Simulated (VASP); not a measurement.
# Ge in VASP: single point with PBE+D3(BJ)

Aim: the single point of Ge with PBE+D3(BJ).

Everything below comes from runs of VASP 6.6.1. Logs are shortened: lines on timing, memory, paths and dates and some standing lists are left out, and cuts for length are marked.

## Step 1: The cell of the first run

The cell holds a slab with vacuum, 2 atoms: a = 3.947 Å, b = 3.947 Å, c = 24.080 Å, α = 90.00°, β = 90.00°, γ = 120.00°.

## Step 2: Single point, PBE+D3(BJ)

The input, INCAR:

```
ALGO = Normal
DIPOL = 0.5 0.5 0.674
EDIFF = 1E-6
ENCUT = 410
GGA = PE
GGA_COMPAT = F
IDIPOL = 3
ISIF = 2
ISMEAR = 0
IVDW = 12
LASPH = T
LCHARG = F
LDIPOL = T
LREAL = F
LWAVE = F
NBANDS = 21
NELM = 120
NELMDL = -8
PREC = Accurate
SIGMA = 0.04
```

The input, KPOINTS:

```
k-points
0
Gamma
  12 12 1
```

The input, POSCAR:

```
Ge
1.0
    3.9474319337      0.0000000000      0.0000000000
   -1.9737159669      3.4185763343      0.0000000000
    0.0000000000      0.0000000000     24.0800000000
Ge
2
Direct
    0.3333333333      0.6666666667      0.6590247326
    0.6666666667      0.3333333333      0.6889625888
```

Potentials or basis: VASP PAW PBE potentials, release 64 (Ge_d).

Started as:

```
$ cat potpaw_PBE.64/Ge_d/POTCAR > POTCAR
$ mpirun -np 1 vasp_std > vasp.out
```

OUTCAR:

```text
EDIFF = 1E-6
   ENCUT = 410
   GGA = PE
   ISIF = 2
   ISMEAR = 0
   IVDW = 12
   LASPH = T
   LREAL = F
   NELM = 120
   NELMDL = -8
   PREC = Accurate
 IVDW          = 12

 ion  position               nearest neighbor table
   1  0.333  0.667  0.659-   2 2.39   2 2.39   2 2.39
   2  0.667  0.333  0.689-   1 2.39   1 2.39   1 2.39

  LATTYP: Found a hexagonal cell.
 ALAT       =     3.9474319337
 C/A-ratio  =     6.1001685157

  Lattice vectors:

 A1 = (   3.9474319337,   0.0000000000,   0.0000000000)
 A2 = (  -1.9737159669,   3.4185763343,   0.0000000000)
 A3 = (   0.0000000000,   0.0000000000,  24.0800000000)

Analysis of symmetry for initial positions (statically):
=====================================================================
 Subroutine PRICEL returns:
 Original cell was already a primitive cell.

 Routine SETGRP: Setting up the symmetry group for a
 hexagonal supercell.

 Subroutine GETGRP returns: Found 12 space group operations
 (whereof  6 operations were pure point group operations)
 out of a pool of 24 trial point group operations.

The static configuration has the point symmetry C_3v.
 The point group associated with its full space group is D_3d.

Analysis of symmetry for dynamics (positions and initial velocities):
=====================================================================
 Subroutine PRICEL returns:
 Original cell was already a primitive cell.

 Routine SETGRP: Setting up the symmetry group for a
 hexagonal supercell.

 Subroutine GETGRP returns: Found 12 space group operations
 (whereof  6 operations were pure point group operations)
 out of a pool of 24 trial point group operations.

The dynamic configuration has the point symmetry C_3v.
 The point group associated with its full space group is D_3d.

 Subroutine INISYM returns: Found 12 space group operations
 (whereof  6 operations are pure point group operations),
 and found     1 'primitive' translations

----------------------------------------------------------------------------------------

                                     Primitive cell

  volume of cell :     324.9499

  direct lattice vectors                    reciprocal lattice vectors
     3.947431934  0.000000000  0.000000000     0.253329257  0.146259715  0.000000000
    -1.973715967  3.418576334  0.000000000     0.000000000  0.292519430  0.000000000
     0.000000000  0.000000000 24.080000000     0.000000000  0.000000000  0.041528239

  length of vectors
     3.947431934  3.947431934 24.080000000     0.292519430  0.292519430  0.041528239

  position of ions in fractional coordinates (direct lattice)
     0.333333333  0.666666667  0.659024733
     0.666666667  0.333333333  0.688962589

  ion indices of the primitive-cell ions
   primitive index   ion index
                 1           1
                 2           2

----------------------------------------------------------------------------------------

 KPOINTS: k-points

Automatic generation of k-mesh.
 Grid dimensions read from file:
 generate k-points for:   12   12    1

 Generating k-lattice:

  Cartesian coordinates                     Fractional coordinates (reciprocal lattice)
     0.021110771  0.012188310  0.000000000     0.083333333  0.000000000  0.000000000
     0.000000000  0.024376619  0.000000000     0.000000000  0.083333333  0.000000000
     0.000000000  0.000000000  0.041528239     0.000000000  0.000000000  1.000000000

  Length of vectors
     0.024376619  0.024376619  0.041528239

  Shift w.r.t. Gamma in fractional coordinates (k-lattice)
     0.000000000  0.000000000  0.000000000

 Subroutine IBZKPT returns following result:
 ===========================================

 Found     19 irreducible k-points:

 Following reciprocal coordinates:
            Coordinates               Weight
  0.000000  0.000000  0.000000      1.000000
  0.083333  0.000000  0.000000      6.000000
  0.166667 -0.000000  0.000000      6.000000
  0.250000  0.000000  0.000000      6.000000
  0.333333 -0.000000  0.000000      6.000000
  0.416667 -0.000000  0.000000      6.000000
[... 11 lines left out ...]
  0.333333  0.250000  0.000000     12.000000
  0.333333  0.333333  0.000000      2.000000
   k-points           NKPTS =     19   k-points in BZ     NKDIM =     19   number of bands    NBANDS=     21
   number of dos      NEDOS =    301   number of ions     NIONS =      2
   total plane-waves  NPLWV = 125440
   dimension x,y,z NGX =    28 NGY =   28 NGZ =  160
   dimension x,y,z NGXF=    56 NGYF=   56 NGZF=  320
   ions per type =               2
   NGX,Y,Z   is equivalent  to a cutoff of  11.79, 11.79, 11.05 a.u.
   NGXF,Y,Z  is equivalent  to a cutoff of  23.58, 23.58, 22.09 a.u.
 SYSTEM =  unknown system
   PREC   = accura    normal or accurate (medium, high low for compatibility)
   ISTART =      0    job   : 0-new  1-cont  2-samecut
   ICHARG =      2    charge: 1-file 2-atom 10-const
   ISPIN  =      1    spin polarized calculation?
   LNONCOLLINEAR =      F non collinear calculations
   LSORBIT =      F    spin-orbit coupling
   LASPH  =      T    aspherical Exc in radial PAW
   ENCUT  =  410.0 eV  30.13 Ry    5.49 a.u.   6.52  6.52 39.76*2*pi/ulx,y,z
   NELM   =    120;   NELMIN=  2; NELMDL= -8     # of ELM steps
   EDIFF  = 0.1E-05   stopping-criterion for ELM
   LREAL  =      F    real-space projection
   EDIFFG = 0.1E-04   stopping-criterion for IOM
   NSW    =      0    number of steps for IOM
   IBRION =     -1    ionic relax: 0-MD 1-quasi-New 2-CG
   NFREE  =      0    steps in history (QN), initial steepest desc. (CG)
   ISIF   =      2    stress and relaxation
   ISYM   =      2    0-nonsym 1-usesym 2-fastsym
   POTIM  = 0.5000    time-step for ionic-motion
   TEBEG  =    0.0;   TEEND  =   0.0 temperature during run
   PSTRESS=    0.0 pullay stress
   NELECT =      28.0000    total number of electrons
   NUPDOWN=      -1.0000    fix difference up-down
   EMIN   =  10.00;   EMAX   =-10.00  energy-range for DOS
   EFERMI =   0.00;   METHOD = LEGACY
   ISMEAR =     0;   SIGMA  =   0.04  broadening in eV -4-tet -1-fermi 0-gaus
   EFERMI_NEDOS =   21; number of points for ismear=-14 and -15
   IALGO  =     38    algorithm
   IMIX   =      4    mixing-type and parameters
     AMIX     =   0.40;   BMIX     =  1.00
     AMIX_MAG =   1.60;   BMIX_MAG =  1.00
  volume/ion in A,a.u.               =     162.47      1096.44
  Fermi-wavevector in a.u.,A,eV,Ry     =   0.723084  1.366430  7.113811  0.522850
  Thomas-Fermi vector in A             =   1.813211
   LORBIT       =      0    0 simple, 1 ext, 2 COOP (PROOUT), +10 PAW based schemes
   GGA     = PE    functional components
   LHFCALC =     F    Hartree Fock is set to
   AEXX    =    0.0000 exact exchange contribution
   IVDW    =    12    specifies the selected vdW correction
   LEPSILON=     F    determine dielectric tensor
   LRPA    =     F    only Hartree local field effects (RPA)
 non-spin polarized calculation
 Gauss-broadening in eV      SIGMA  =   0.04
  energy-cutoff  :      410.00
  volume of cell :      324.95
 maximum number of plane-waves:      6223
 NGX is ok and might be reduce to    28

 dipolmoment           0.000000      0.000000      0.000002 electrons x Angstroem

 number of electron      27.9999981 magnetization

 dipolmoment           0.000000      0.000000     -0.000000 electrons x Angstroem

 Free energy of the ion-electron system (eV)
  ---------------------------------------------------
  ext. energy  EPLUGINS =         0.00000000
  ---------------------------------------------------
  free energy    TOTEN  =        -8.04389915 eV

  energy without entropy =       -8.04327227  energy(sigma->0) =       -8.04358571

 E-fermi :  -3.1960     XC(G=0):  -1.9411

 val. band max:       -3.1960375630   @ k =   0.3333   0.3333   0.0000
 cond. band min:      -3.1960279443   @ k =   0.3333   0.3333   0.0000
 fundamental gap:      0.0000096186
 Fermi energy:        -3.1960327536

 k-point     1 :       0.0000    0.0000    0.0000
  band No.  band energies     occupation
      1     -27.6209      2.00000
      2     -27.6209      2.00000
      3     -27.5575      2.00000
      4     -27.5575      2.00000
      5     -27.5424      2.00000
      6     -27.4871      2.00000
[... 13 lines left out ...]
     20       1.2605      0.00000
     21       1.8010      0.00000

 k-point     2 :       0.0833    0.0000    0.0000
  band No.  band energies     occupation
      1     -27.6244      2.00000
      2     -27.6234      2.00000
      3     -27.5624      2.00000
      4     -27.5530      2.00000
      5     -27.5351      2.00000
      6     -27.4822      2.00000
[... 13 lines left out ...]
     20       1.3471      0.00000
     21       1.8656      0.00000

 k-point     3 :       0.1667   -0.0000    0.0000
  band No.  band energies     occupation
      1     -27.6310      2.00000
      2     -27.6286      2.00000
      3     -27.5714      2.00000
      4     -27.5425      2.00000
      5     -27.5234      2.00000
      6     -27.4680      2.00000
[... 13 lines left out ...]
     20       2.0243      0.00000
     21       2.0683      0.00000

 k-point     4 :       0.2500    0.0000    0.0000
  band No.  band energies     occupation
      1     -27.6354      2.00000
      2     -27.6333      2.00000
      3     -27.5819      2.00000
      4     -27.5307      2.00000
      5     -27.5160      2.00000
      6     -27.4468      2.00000
[... 13 lines left out ...]
     20       2.7832      0.00000
     21       2.8166      0.00000

 k-point     5 :       0.3333   -0.0000    0.0000
  band No.  band energies     occupation
      1     -27.6362      2.00000
      2     -27.6352      2.00000
      3     -27.5933      2.00000
      4     -27.5208      2.00000
      5     -27.5144      2.00000
      6     -27.4244      2.00000
[... 13 lines left out ...]
     20       3.3476      0.00000
     21       3.4885      0.00000

 k-point     6 :       0.4167   -0.0000    0.0000
  band No.  band energies     occupation
      1     -27.6375      2.00000
      2     -27.6304      2.00000
      3     -27.6046      2.00000
      4     -27.5160      2.00000
      5     -27.5147      2.00000
      6     -27.4148      2.00000
[... 13 lines left out ...]
     20       3.7508      0.00000
     21       3.8894      0.00000

 k-point     7 :       0.5000    0.0000    0.0000
  band No.  band energies     occupation
      1     -27.6379      2.00000
      2     -27.6256      2.00000
      3     -27.6114      2.00000
      4     -27.5172      2.00000
      5     -27.5127      2.00000
      6     -27.4153      2.00000
[... 13 lines left out ...]
     20       4.0079      0.00000
     21       4.1595      0.00000
[... 171 lines left out ...]
      1     -27.6510      2.00000
      2     -27.6251      2.00000
      3     -27.6072      2.00000
      4     -27.5142      2.00000
      5     -27.4845      2.00000
      6     -27.4269      2.00000
[... 13 lines left out ...]
     20       3.8030      0.00000
     21       4.2359      0.00000

 k-point    16 :       0.4167    0.1667    0.0000
  band No.  band energies     occupation
      1     -27.6521      2.00000
      2     -27.6215      2.00000
      3     -27.6128      2.00000
      4     -27.5085      2.00000
      5     -27.4878      2.00000
      6     -27.4224      2.00000
[... 13 lines left out ...]
     20       4.4240      0.00000
     21       4.6054      0.00000

 k-point    17 :       0.2500    0.2500    0.0000
  band No.  band energies     occupation
      1     -27.6543      2.00000
      2     -27.6253      2.00000
      3     -27.6061      2.00000
      4     -27.5145      2.00000
      5     -27.4666      2.00000
      6     -27.4387      2.00000
[... 13 lines left out ...]
     20       3.4827      0.00000
     21       3.7388      0.00000

 k-point    18 :       0.3333    0.2500    0.0000
  band No.  band energies     occupation
      1     -27.6581      2.00000
      2     -27.6209      2.00000
      3     -27.6131      2.00000
      4     -27.5061      2.00000
      5     -27.4617      2.00000
      6     -27.4346      2.00000
[... 13 lines left out ...]
     20       4.1631      0.00000
     21       4.3639      0.00000

 k-point    19 :       0.3333    0.3333    0.0000
  band No.  band energies     occupation
      1     -27.6608      2.00000
      2     -27.6173      2.00000
      3     -27.6173      2.00000
      4     -27.5025      2.00000
      5     -27.4434      2.00000
      6     -27.4364      2.00000
[... 13 lines left out ...]
     20       3.9175      0.00000
     21       4.0861      0.00000

------------------------ aborting loop because EDIFF is reached ----------------------------------------

 vacuum level on the upper side and lower side of the slab       (xc-potential included)        -0.006        -0.006

 Edisp (eV)   -0.32022

 E8    (eV) :    -0.1533

  FORCE on cell =-STRESS in cart. coord.  units (eV):
  Direction    XX          YY          ZZ          XY          YZ          ZX
  --------------------------------------------------------------------------------------
  -------------------------------------------------------------------------------------
  Total       0.96503     0.96503    -0.13065    -0.00000     0.00000     0.00000
  in kB       4.75814     4.75814    -0.64420    -0.00000     0.00000     0.00000
  external pressure =        2.96 kB  Pullay stress =        0.00 kB

 VOLUME and BASIS-vectors are now :
 -----------------------------------------------------------------------------
  energy-cutoff  :      410.00
  volume of cell :      324.95
      direct lattice vectors                 reciprocal lattice vectors
     3.947431934  0.000000000  0.000000000     0.253329257  0.146259715  0.000000000
    -1.973715967  3.418576334  0.000000000     0.000000000  0.292519430  0.000000000
     0.000000000  0.000000000 24.080000000     0.000000000  0.000000000  0.041528239

 POSITION                                       TOTAL-FORCE (eV/Angst)
 -----------------------------------------------------------------------------------
     -0.00000      2.27905     15.86932        -0.000000      0.000000      0.027978
      1.97372      1.13953     16.59022         0.000000      0.000000     -0.027978
 -----------------------------------------------------------------------------------
    total drift:                                0.000001     -0.000000     -0.000180

  FREE ENERGIE OF THE ION-ELECTRON SYSTEM (eV)
  ---------------------------------------------------
  free  energy   TOTEN  =        -8.3641150304 eV

  energy  without entropy=       -8.3634881531  energy(sigma->0) =       -8.36380159

 vacuum level on the upper side and lower side of the slab         1.252         1.253
```

Wall time 2.7 min (1 thread of Intel Xeon 8481C, shared host); peak memory 0.38 GiB.

What came out:

- Free energy: -8.3641 eV
- Largest force: 0.028 eV/Å
- Band gap on the k mesh: zero (filled and empty bands touch)
- Dispersion energy per atom: -0.160 eV

Forces on the atoms (eV/Å):
```
Ge   0.000  0.000  0.028
Ge   0.000  0.000 -0.028
```

Levels at points of the mesh, in eV from the Fermi level:
| k point | band 11 | band 12 | band 13 | band 14 | band 15 | band 16 | band 17 | band 18 |
| --- | --- | --- | --- | --- | --- | --- | --- | --- |
| (0.00, 0.00, 0.00) | -11.44 | -3.60 | -0.23 | -0.23 | 1.12 | 2.20 | 4.14 | 4.14 |
| (0.50, 0.00, 0.00) | -9.27 | -7.39 | -1.89 | -1.19 | 0.68 | 1.90 | 5.47 | 6.42 |
